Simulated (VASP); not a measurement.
# ScAl4 (P6_3/mmc) in VASP: further runs

The runs below take ScAl4 through relaxation of cell and atoms, single point, with PBE.

All numbers are computed with VASP 6.6.1; they aren't measurements. Logs are shortened: lines on timing, memory, paths and dates and some standing lists are left out, and cuts for length are marked.

## (1) The cell of the first run

Symmetry: P6_3/mmc, No. 194, hexagonal system. The conventional cell has a = 2.871 Å, b = 2.871 Å, c = 22.683 Å, α = 90.00°, β = 90.00°, γ = 120.00°. Within 3.7 Å of Sc (site symmetry -6m2) lie 6 Al at 2.81 Å and 6 Sc at 2.87 Å. Within 3.7 Å of Al (site symmetry 3m) lie 12 Al at 2.81 to 2.87 Å. Within 3.7 Å of Al (site symmetry 3m) lie 9 Al at 2.81 to 2.87 Å and 3 Sc at 2.81 Å.

## (2) Relaxation of cell and atoms, PBE

Contents of INCAR:

```
PREC = Accurate
ENCUT = 600
EDIFF = 1E-7
ISMEAR = 0
SIGMA = 0.1
LREAL = False
LASPH = True
NELM = 60
ALGO = Normal
ISIF = 3
LWAVE = False
LCHARG = False
GGA = PE
IBRION = 2
NSW = 90
EDIFFG = -0.04
```

Contents of KPOINTS:

```
Automatic mesh
0
Gamma
  6 6 1
```

Contents of POSCAR:

```
ScAl4
1.0
    2.8706007700      0.0000000000      0.0000000000
   -1.4353003800      2.4860131900      0.0000000000
    0.0000000000      0.0000000000     22.6825739300
Sc Al
2 8
Direct
    0.3333333300      0.6666666700      0.7500000000
    0.6666666700      0.3333333300      0.2500000000
    0.3333333300      0.6666666700      0.9500000000
    0.3333333300      0.6666666700      0.1500000000
    0.3333333300      0.6666666700      0.3500000000
    0.3333333300      0.6666666700      0.5500000000
    0.6666666700      0.3333333300      0.0500000000
    0.6666666700      0.3333333300      0.4500000000
    0.6666666700      0.3333333300      0.6500000000
    0.6666666700      0.3333333300      0.8500000000
```

Potentials or basis: VASP PAW PBE potentials, release 64 (Sc_sv, Al).

Command:

```bash
$ cat potpaw_PBE.64/Sc_sv/POTCAR potpaw_PBE.64/Al/POTCAR > POTCAR
$ mpirun -np 1 vasp_std > vasp.out
```

OUTCAR:

```text
PREC = Accurate
   ENCUT = 600
   EDIFF = 1E-7
   ISMEAR = 0
   LREAL = False
   LASPH = True
   NELM = 60
   ISIF = 3
   GGA = PE
   IBRION = 2
   NSW = 90
   EDIFFG = -0.04

 ion  position               nearest neighbor table
   1  0.333  0.667  0.750-   9 2.81  10 2.81   9 2.81  10 2.81   9 2.81  10 2.81
   2  0.667  0.333  0.250-   4 2.81   5 2.81   4 2.81   5 2.81   4 2.81   5 2.81
   3  0.333  0.667  0.950-   7 2.81  10 2.81   7 2.81  10 2.81   7 2.81  10 2.81
   4  0.333  0.667  0.150-   2 2.81   7 2.81   2 2.81   7 2.81   2 2.81   7 2.81
   5  0.333  0.667  0.350-   2 2.81   8 2.81   2 2.81   8 2.81   2 2.81   8 2.81
   6  0.333  0.667  0.550-   8 2.81   9 2.81   8 2.81   9 2.81   8 2.81   9 2.81
   7  0.667  0.333  0.050-   3 2.81   4 2.81   3 2.81   4 2.81   3 2.81   4 2.81
   8  0.667  0.333  0.450-   6 2.81   5 2.81   6 2.81   5 2.81   6 2.81   5 2.81
   9  0.667  0.333  0.650-   1 2.81   6 2.81   1 2.81   6 2.81   1 2.81   6 2.81
  10  0.667  0.333  0.850-   1 2.81   3 2.81   1 2.81   3 2.81   1 2.81   3 2.81

  LATTYP: Found a hexagonal cell.
 ALAT       =     2.8706007700
 C/A-ratio  =     7.9016818246

  Lattice vectors:

 A1 = (   2.8706007700,   0.0000000000,   0.0000000000)
 A2 = (  -1.4353003800,   2.4860131900,   0.0000000000)
 A3 = (   0.0000000000,   0.0000000000,  22.6825739300)

Analysis of symmetry for initial positions (statically):
=====================================================================
 Subroutine PRICEL returns:
 Original cell was already a primitive cell.

 Routine SETGRP: Setting up the symmetry group for a
 hexagonal supercell.

 Subroutine GETGRP returns: Found 24 space group operations
 (whereof 12 operations were pure point group operations)
 out of a pool of 24 trial point group operations.

The static configuration has the point symmetry D_3d.
 The point group associated with its full space group is D_6h.

Analysis of symmetry for dynamics (positions and initial velocities):
=====================================================================
 Subroutine PRICEL returns:
 Original cell was already a primitive cell.

 Routine SETGRP: Setting up the symmetry group for a
 hexagonal supercell.

 Subroutine GETGRP returns: Found 24 space group operations
 (whereof 12 operations were pure point group operations)
 out of a pool of 24 trial point group operations.

The dynamic configuration has the point symmetry D_3d.
 The point group associated with its full space group is D_6h.

 Subroutine INISYM returns: Found 24 space group operations
 (whereof 12 operations are pure point group operations),
 and found     1 'primitive' translations

----------------------------------------------------------------------------------------

                                     Primitive cell

  volume of cell :     161.8708

  direct lattice vectors                    reciprocal lattice vectors
     2.870600770  0.000000000  0.000000000     0.348359135  0.201125240  0.000000000
    -1.435300380  2.486013190  0.000000000     0.000000000  0.402250480  0.000000000
     0.000000000  0.000000000 22.682573930     0.000000000  0.000000000  0.044086707

  length of vectors
     2.870600770  2.870600767 22.682573930     0.402250480  0.402250480  0.044086707

  position of ions in fractional coordinates (direct lattice)
     0.333333330  0.666666670  0.750000000
     0.666666670  0.333333330  0.250000000
     0.333333330  0.666666670  0.950000000
     0.333333330  0.666666670  0.150000000
     0.333333330  0.666666670  0.350000000
     0.333333330  0.666666670  0.550000000
     0.666666670  0.333333330  0.050000000
     0.666666670  0.333333330  0.450000000
     0.666666670  0.333333330  0.650000000
     0.666666670  0.333333330  0.850000000

  ion indices of the primitive-cell ions
   primitive index   ion index
                 1           1
                 2           2
                 3           3
                 4           4
                 5           5
                 6           6
                 7           7
[... 47 lines left out ...]
   PSTRESS=    0.0 pullay stress
   NELECT =      46.0000    total number of electrons
   NUPDOWN=      -1.0000    fix difference up-down
   EMIN   =  10.00;   EMAX   =-10.00  energy-range for DOS
   EFERMI =   0.00;   METHOD = LEGACY
   ISMEAR =     0;   SIGMA  =   0.10  broadening in eV -4-tet -1-fermi 0-gaus
   EFERMI_NEDOS =   21; number of points for ismear=-14 and -15
   IALGO  =     38    algorithm
   IMIX   =      4    mixing-type and parameters
     AMIX     =   0.40;   BMIX     =  1.00
     AMIX_MAG =   1.60;   BMIX_MAG =  1.00
  volume/ion in A,a.u.               =      16.19       109.24
  Fermi-wavevector in a.u.,A,eV,Ry     =   1.076311  2.033934 15.761616  1.158446
  Thomas-Fermi vector in A             =   2.212192
   LORBIT       =      0    0 simple, 1 ext, 2 COOP (PROOUT), +10 PAW based schemes
   GGA     = PE    functional components
   LHFCALC =     F    Hartree Fock is set to
   AEXX    =    0.0000 exact exchange contribution
   IVDW    =     0    specifies the selected vdW correction
   LEPSILON=     F    determine dielectric tensor
   LRPA    =     F    only Hartree local field effects (RPA)
 conjugate gradient relaxation of ions
 non-spin polarized calculation
 Gauss-broadening in eV      SIGMA  =   0.10
  energy-cutoff  :      600.00
  volume of cell :      161.87
 maximum number of plane-waves:      5444
 NGX is ok and might be reduce to    24

--------------------------------------- Ionic step        1  -------------------------------------------

 number of electron      46.0000000 magnetization

 Free energy of the ion-electron system (eV)
  ---------------------------------------------------
  ext. energy  EPLUGINS =         0.00000000
  ---------------------------------------------------
  free energy    TOTEN  =       -42.36711152 eV

  energy without entropy =      -42.34580511  energy(sigma->0) =      -42.35645831

------------------------ aborting loop because EDIFF is reached ----------------------------------------

  FORCE on cell =-STRESS in cart. coord.  units (eV):
  Direction    XX          YY          ZZ          XY          YZ          ZX
  --------------------------------------------------------------------------------------
  -------------------------------------------------------------------------------------
  Total       11.2899554     11.2899554      9.6439002      0.0000000      0.0000000      0.0000000
  in kB      111.7465817    111.7465816     95.4541312      0.0000002      0.0000000      0.0000000
  external PRESSURE =     106.3157648 kB  Pullay stress =       0.0000000 kB
[... 29 lines left out ...]
  energy  without entropy=      -42.3458051105  energy(sigma->0) =      -42.35645831

--------------------------------------- Ionic step        2  -------------------------------------------

 number of electron      45.9999996 magnetization

 E-fermi :   6.4027     XC(G=0):  -9.9821

 val. band max:        6.3666928701   @ k =   0.3333  -0.0000   0.0000
 cond. band min:       6.4090127353   @ k =   0.0000   0.0000   0.0000
 fundamental gap:      0.0423198652
 Fermi energy:         6.4027089648

 k-point     1 :       0.0000    0.0000    0.0000
  band No.  band energies     occupation
      1     -42.6776      2.00000
      2     -42.6776      2.00000
      3     -21.4163      2.00000
      4     -21.4163      2.00000
      5     -20.9834      2.00000
      6     -20.9834      2.00000
[... 518 lines left out ...]
  energy  without entropy=      -43.1134585185  energy(sigma->0) =      -43.12289406

--------------------------------------- Ionic step        9  -------------------------------------------

 number of electron      45.9999997 magnetization

 Free energy of the ion-electron system (eV)
  ---------------------------------------------------
  ext. energy  EPLUGINS =         0.00000000
  ---------------------------------------------------
  free energy    TOTEN  =       -43.13374381 eV

  energy without entropy =      -43.11488661  energy(sigma->0) =      -43.12431521

 E-fermi :   6.7182     XC(G=0): -10.1031

 val. band max:        6.7017113989   @ k =   0.3333   0.3333   0.0000
 cond. band min:       6.8746275562   @ k =   0.3333   0.3333   0.0000
 fundamental gap:      0.1729161574
 Fermi energy:         6.7182275992

 k-point     1 :       0.0000    0.0000    0.0000
  band No.  band energies     occupation
      1     -42.3162      2.00000
      2     -42.3162      2.00000
      3     -21.0517      2.00000
      4     -21.0517      2.00000
      5     -20.6164      2.00000
      6     -20.6164      2.00000
[... 250 lines left out ...]
  FREE ENERGIE OF THE ION-ELECTRON SYSTEM (eV)
  ---------------------------------------------------
  free  energy   TOTEN  =       -43.1337438064 eV

  energy  without entropy=      -43.1148866094  energy(sigma->0) =      -43.12431521

 reached required accuracy - stopping structural energy minimisation
```

Run time: 4.7 min. Hardware: 1 thread of Intel Xeon 6975P-C (Granite Rapids), shared host; peak memory 0.34 GiB.

What came out:

```
Free energy                           : -43.1337 eV
Relaxed volume                        : 18.22 Å³/atom
Relaxed cell                          : a = 3.016 Å, b = 3.016 Å, c = 23.132 Å, α = 90.00°, β = 90.00°, γ = 120.00°
Space group after relaxing (to 0.1 Å) : P6_3/mmc (No. 194)
Energy gained by relaxing             : 76.7 meV/atom
Ionic steps                           : 9
Pressure after relaxing               : 0.1 GPa
Largest force after relaxing          : 0.022 eV/Å
Band gap on the k mesh                : zero (bands 23 and 24 overlap by 3.43 eV)
```

Forces in eV/Å, atoms in the order of the input:
```
Sc   0.000  0.000  0.000
Sc   0.000  0.000  0.000
Al   0.000  0.000  0.022
Al   0.000  0.000  0.004
Al   0.000  0.000 -0.004
Al   0.000  0.000 -0.022
Al   0.000  0.000 -0.022
Al   0.000  0.000  0.022
Al   0.000  0.000  0.004
Al   0.000  0.000 -0.004
```

Step by step:
```tsv
step	energy change (eV)	largest force (eV/Å)	pressure (GPa)	volume (Å³)
1	0.0000	0.7890	10.63	161.87
2	-0.6630	0.2342	-2.10	188.36
3	-0.6908	0.3136	-0.32	183.26
4	-0.7393	0.2460	-0.16	183.14
5	-0.7502	0.1925	-0.02	183.05
6	-0.7506	0.1783	0.02	183.03
7	-0.7596	0.1015	-0.07	183.07
8	-0.7652	0.0730	-0.20	183.12
9	-0.7666	0.0223	0.10	182.23
```

Final structure:
```yaml
crystal:
  lattice:
    - [3.01606, 0.00000, 0.00000]
    - [-1.50803, 2.61198, 0.00000]
    - [0.00000, 0.00000, 23.13174]
  atoms:
    - { symbol: Sc, position: [0.33333, 0.66667, 0.75000] }
    - { symbol: Sc, position: [0.66667, 0.33333, 0.25000] }
    - { symbol: Al, position: [0.33333, 0.66667, 0.95066] }
    - { symbol: Al, position: [0.33333, 0.66667, 0.14599] }
    - { symbol: Al, position: [0.33333, 0.66667, 0.35401] }
    - { symbol: Al, position: [0.33333, 0.66667, 0.54934] }
    - { symbol: Al, position: [0.66667, 0.33333, 0.04934] }
    - { symbol: Al, position: [0.66667, 0.33333, 0.45066] }
    - { symbol: Al, position: [0.66667, 0.33333, 0.64599] }
    - { symbol: Al, position: [0.66667, 0.33333, 0.85401] }
```

Caveat: the k points lie up to 0.40 Å⁻¹ apart in the final cell, too coarse for converged energies and pressures of a metal; the highest band is partly filled, so the run has too few bands.

(Part 1 of 2 ends here.)

The gap in the log of VASP goes by the Fermi energy; the results here count the filled bands.